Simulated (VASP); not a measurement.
# Ta5Cu (F-43m) in VASP: single point with PBE

Aim: the single point of Ta5Cu with PBE.

Program: VASP 6.6.1. These are calculated values, not measurements. Logs are shortened: lines on timing, memory, paths and dates and some standing lists are left out, and cuts for length are marked.

## Step 1: The cell of the first run

Symmetry: F-43m, No. 216, cubic system. Conventional cell: a = 7.647 Å, b = 7.647 Å, c = 7.647 Å, α = 90.00°, β = 90.00°, γ = 90.00°. Ta (site symmetry -43m) has 12 Ta at 3.17 Å and 4 Cu at 3.31 Å within 4.2 Å. Within 3.5 Å of Ta (site symmetry 3m) lie 9 Ta at 2.67 to 3.17 Å and 3 Cu at 3.17 Å. Within 4.2 Å of Cu (site symmetry -43m) lie 16 Ta at 3.17 to 3.31 Å.

The cell was generated, and may not be a known phase.

## Step 2: Single point, PBE

Input file INCAR:

```
SYSTEM = Ta5Cu
PREC = Accurate
ENCUT = 600
EDIFF = 1E-6
ISMEAR = 0
SIGMA = 0.2
LREAL = .FALSE.
LASPH = .TRUE.
NELM = 120
ALGO = Normal
ISIF = 2
LWAVE = .FALSE.
LCHARG = .FALSE.
GGA = PE
NBANDS = 42
GGA_COMPAT = .FALSE.
```

Input file KPOINTS:

```
Automatic mesh
0
G
  4 4 4
  0 0 0
```

Input file POSCAR:

```
Ta5Cu
1.0
    0.0000000000      3.8237148860      3.8237148860
    3.8237148860      0.0000000000      3.8237148860
    3.8237148860      3.8237148860      0.0000000000
Ta Cu
5 1
Direct
    0.2500000000      0.2500000000      0.2500000000
    0.1296018947      0.6234660351      0.6234660351
    0.6234660351      0.6234660351      0.6234660351
    0.6234660351      0.6234660351      0.1296018947
    0.6234660351      0.1296018947      0.6234660351
    0.0000000000      0.0000000000      0.0000000000
```

Potentials or basis: VASP PAW PBE potentials, release 64 (Ta_pv, Cu).

Started as:

```console
cat potpaw_PBE.64/Ta_pv/POTCAR potpaw_PBE.64/Cu/POTCAR > POTCAR
mpirun -np 1 vasp_std > vasp.out
```

OUTCAR:

```text
SYSTEM = Ta5Cu
   PREC = Accurate
   ENCUT = 600
   EDIFF = 1E-6
   ISMEAR = 0
   LREAL = .FALSE.
   LASPH = .TRUE.
   NELM = 120
   ISIF = 2
   GGA = PE

 ion  position               nearest neighbor table
   1  0.250  0.250  0.250-   2 3.17   5 3.17   2 3.17   4 3.17   4 3.17   5 3.17   3 3.17   3 3.17
                             3 3.17   2 3.17   4 3.17   5 3.17
   2  0.130  0.623  0.623-   3 2.67   4 2.67   5 2.67   5 2.74   4 2.74   3 2.74   1 3.17   1 3.17
                             1 3.17   6 3.17   6 3.17   6 3.17
   3  0.623  0.623  0.623-   2 2.67   4 2.67   5 2.67   2 2.74   5 2.74   4 2.74   1 3.17   1 3.17
                             1 3.17   6 3.17   6 3.17   6 3.17
   4  0.623  0.623  0.130-   2 2.67   3 2.67   5 2.67   5 2.74   2 2.74   3 2.74   1 3.17   1 3.17
                             1 3.17   6 3.17   6 3.17   6 3.17
   5  0.623  0.130  0.623-   2 2.67   3 2.67   4 2.67   2 2.74   4 2.74   3 2.74   1 3.17   1 3.17
                             1 3.17   6 3.17   6 3.17   6 3.17
   6  0.000  0.000  0.000-   2 3.17   4 3.17   5 3.17   3 3.17   3 3.17   3 3.17   2 3.17   5 3.17
                             5 3.17   2 3.17   4 3.17   4 3.17

  LATTYP: Found a face centered cubic cell.
 ALAT       =     7.6474297720

  Lattice vectors:

 A1 = (   0.0000000000,   3.8237148860,   3.8237148860)
 A2 = (   3.8237148860,   0.0000000000,   3.8237148860)
 A3 = (   3.8237148860,   3.8237148860,   0.0000000000)

Analysis of symmetry for initial positions (statically):
=====================================================================
 Subroutine PRICEL returns:
 Original cell was already a primitive cell.

 Routine SETGRP: Setting up the symmetry group for a
 face centered cubic supercell.

 Subroutine GETGRP returns: Found 24 space group operations
 (whereof 24 operations were pure point group operations)
 out of a pool of 48 trial point group operations.

The static configuration has the point symmetry T_d .

Analysis of symmetry for dynamics (positions and initial velocities):
=====================================================================
 Subroutine PRICEL returns:
 Original cell was already a primitive cell.

 Routine SETGRP: Setting up the symmetry group for a
 face centered cubic supercell.

 Subroutine GETGRP returns: Found 24 space group operations
 (whereof 24 operations were pure point group operations)
 out of a pool of 48 trial point group operations.

The dynamic configuration has the point symmetry T_d .

 Subroutine INISYM returns: Found 24 space group operations
[... 92 lines left out ...]
   IBRION =     -1    ionic relax: 0-MD 1-quasi-New 2-CG
   NFREE  =      0    steps in history (QN), initial steepest desc. (CG)
   ISIF   =      2    stress and relaxation
   ISYM   =      2    0-nonsym 1-usesym 2-fastsym
   POTIM  = 0.5000    time-step for ionic-motion
   TEBEG  =    0.0;   TEEND  =   0.0 temperature during run
   PSTRESS=    0.0 pullay stress
   NELECT =      66.0000    total number of electrons
   NUPDOWN=      -1.0000    fix difference up-down
   EMIN   =  10.00;   EMAX   =-10.00  energy-range for DOS
   EFERMI =   0.00;   METHOD = LEGACY
   ISMEAR =     0;   SIGMA  =   0.20  broadening in eV -4-tet -1-fermi 0-gaus
   EFERMI_NEDOS =   21; number of points for ismear=-14 and -15
   IALGO  =     38    algorithm
   IMIX   =      4    mixing-type and parameters
     AMIX     =   0.40;   BMIX     =  1.00
     AMIX_MAG =   1.60;   BMIX_MAG =  1.00
  volume/ion in A,a.u.               =      18.64       125.76
  Fermi-wavevector in a.u.,A,eV,Ry     =   1.373285  2.595132 25.659382  1.885911
  Thomas-Fermi vector in A             =   2.498816
   LORBIT       =      0    0 simple, 1 ext, 2 COOP (PROOUT), +10 PAW based schemes
   GGA     = PE    functional components
   LHFCALC =     F    Hartree Fock is set to
   AEXX    =    0.0000 exact exchange contribution
   IVDW    =     0    specifies the selected vdW correction
   LEPSILON=     F    determine dielectric tensor
   LRPA    =     F    only Hartree local field effects (RPA)
 non-spin polarized calculation
 Gauss-broadening in eV      SIGMA  =   0.20
  energy-cutoff  :      600.00
  volume of cell :      111.81
 maximum number of plane-waves:      3750
 NGX is ok and might be reduce to    48

 number of electron      65.9999999 magnetization

 Free energy of the ion-electron system (eV)
  ---------------------------------------------------
  ext. energy  EPLUGINS =         0.00000000
  ---------------------------------------------------
  free energy    TOTEN  =       -59.78698629 eV

  energy without entropy =      -59.65929482  energy(sigma->0) =      -59.72314056

 E-fermi :   4.9751     XC(G=0): -12.0659

 val. band max:        4.8691465249   @ k =   0.5000   0.2500   0.0000
 cond. band min:       4.9869169237   @ k =  -0.2500   0.5000   0.2500
 fundamental gap:      0.1177703988
 Fermi energy:         4.9751270982

 k-point     1 :       0.0000    0.0000    0.0000
  band No.  band energies     occupation
      1     -30.1469      2.00000
      2     -29.4497      2.00000
      3     -29.4497      2.00000
      4     -29.4497      2.00000
      5     -29.1521      2.00000
      6     -29.1521      2.00000
[... 349 lines left out ...]
     41       8.1906      0.00000
     42       8.8139      0.00000

------------------------ aborting loop because EDIFF is reached ----------------------------------------

  FORCE on cell =-STRESS in cart. coord.  units (eV):
  Direction    XX          YY          ZZ          XY          YZ          ZX
  --------------------------------------------------------------------------------------
  -------------------------------------------------------------------------------------
  Total        0.4900504      0.4900504      0.4900504      0.0000000     -0.0000000      0.0000000
  in kB        7.0220642      7.0220642      7.0220642      0.0000000     -0.0000000      0.0000000
  external PRESSURE =       7.0220642 kB  Pullay stress =       0.0000000 kB

 VOLUME and BASIS-vectors are now :
 -----------------------------------------------------------------------------
  energy-cutoff  :      600.00
  volume of cell :      111.81
      direct lattice vectors                 reciprocal lattice vectors
     0.000000000  3.823714886  3.823714886    -0.130762888  0.130762888  0.130762888
     3.823714886  0.000000000  3.823714886     0.130762888 -0.130762888  0.130762888
     3.823714886  3.823714886  0.000000000     0.130762888  0.130762888 -0.130762888

 POSITION                                       TOTAL-FORCE (eV/Angst)
 -----------------------------------------------------------------------------------
      1.91186      1.91186      1.91186         0.000000     -0.000000      0.000000
      4.76791      2.87952      2.87952        -0.011583      0.011583      0.011583
      4.76791      4.76791      4.76791        -0.011583     -0.011583     -0.011583
      2.87952      2.87952      4.76791         0.011583      0.011583     -0.011583
      2.87952      4.76791      2.87952         0.011583     -0.011583      0.011583
      0.00000      0.00000      0.00000         0.000000     -0.000000      0.000000
 -----------------------------------------------------------------------------------
    total drift:                                0.000000      0.000000      0.000000

  FREE ENERGIE OF THE ION-ELECTRON SYSTEM (eV)
  ---------------------------------------------------
  free  energy   TOTEN  =       -59.7869862929 eV

  energy  without entropy=      -59.6592948211  energy(sigma->0) =      -59.72314056
```

stdout:

```text
POSCAR found type information on POSCAR TaCu
 POSCAR found :  2 types and       6 ions
 scaLAPACK will be used
 LDA part: xc-table for (Slater+PW92), standard interpolation
 POSCAR, INCAR and KPOINTS ok, starting setup
 FFT: planning ... GRIDC
 FFT: planning ... GRID_SOFT
 FFT: planning ... GRID
 WAVECAR not read
 entering main loop
```

It took 2.7 min on 1 thread of Intel Xeon (Emerald Rapids), shared host; peak memory 0.33 GiB.

What came out:

* Free energy: -59.7870 eV
* Pressure: 0.7 GPa
* Largest force: 0.020 eV/Å
* Band gap on the k mesh: zero (bands 33 and 34 overlap by 0.56 eV)

Forces on the atoms (eV/Å):
```
Ta   0.000  0.000  0.000
Ta  -0.012  0.012  0.012
Ta  -0.012 -0.012 -0.012
Ta   0.012  0.012 -0.012
Ta   0.012 -0.012  0.012
Cu   0.000  0.000  0.000
```

Caveat: spin-orbit coupling is left out, which moves the levels of the heavy elements.

The gap in the log of VASP goes by the Fermi energy; the results here count the filled bands.